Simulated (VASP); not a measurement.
Input of a VASP 6.6.1 run:

The input INCAR:

```
SYSTEM = Tb2PbF
ALGO = Normal ; EDIFF = 1E-7
EDIFFG = -0.04 ; ENCUT = 600
GGA = PE ; GGA_COMPAT = .FALSE.
IBRION = 2 ; ISIF = 3
ISMEAR = 0 ; LASPH = .TRUE.
LCHARG = .FALSE. ; LMAXMIX = 6
LREAL = .FALSE. ; LWAVE = .FALSE.
NELM = 200 ; NELMIN = 4
NSW = 90 ; PREC = Accurate
SIGMA = 0.1
```

Contents of KPOINTS:

```
k-points
0
G
  6 6 4
  0 0 0
```

File POSCAR:

```
Tb2PbF
1.0
    4.5499308700      0.0000000000      0.0000000000
   -2.2749654400      3.9403557200      0.0000000000
    0.0000000000      0.0000000000      5.2561986000
Tb Pb F
2 1 1
Direct
    0.3333333300      0.6666666700      0.0000000000
    0.6666666700      0.3333333300      0.0000000000
    0.0000000000      0.0000000000      0.0000000000
    0.0000000000      0.0000000000      0.5000000000
```

Potentials or basis: VASP PAW PBE potentials, release 64 (Tb_3, Pb_d, F), 4f in core.

Launch:

```console
$ cat potpaw_PBE.64/Tb_3/POTCAR potpaw_PBE.64/Pb_d/POTCAR potpaw_PBE.64/F/POTCAR > POTCAR
$ mpirun -np 1 vasp_std > vasp.out
```

(1) Estimate the band gap on the k mesh.

(2) What does it give for the space group after relaxing (to 0.1 Å)?

Answers

(1) zero (an odd number of electrons rules out a gap without spin polarisation).

(2) P6/mmm (No. 191).

Caveat: spin-orbit coupling is left out, which moves the levels of the heavy elements; the 4f electrons are frozen in the core, so they carry no moment and show no levels; the run has no spin polarisation.

The PBE cell relaxation behind this (4 atoms in its input) needed 9.8 min of wall time on one MPI rank of Intel Xeon Platinum 8488C (Sapphire Rapids). The host was shared, so the time is rough.
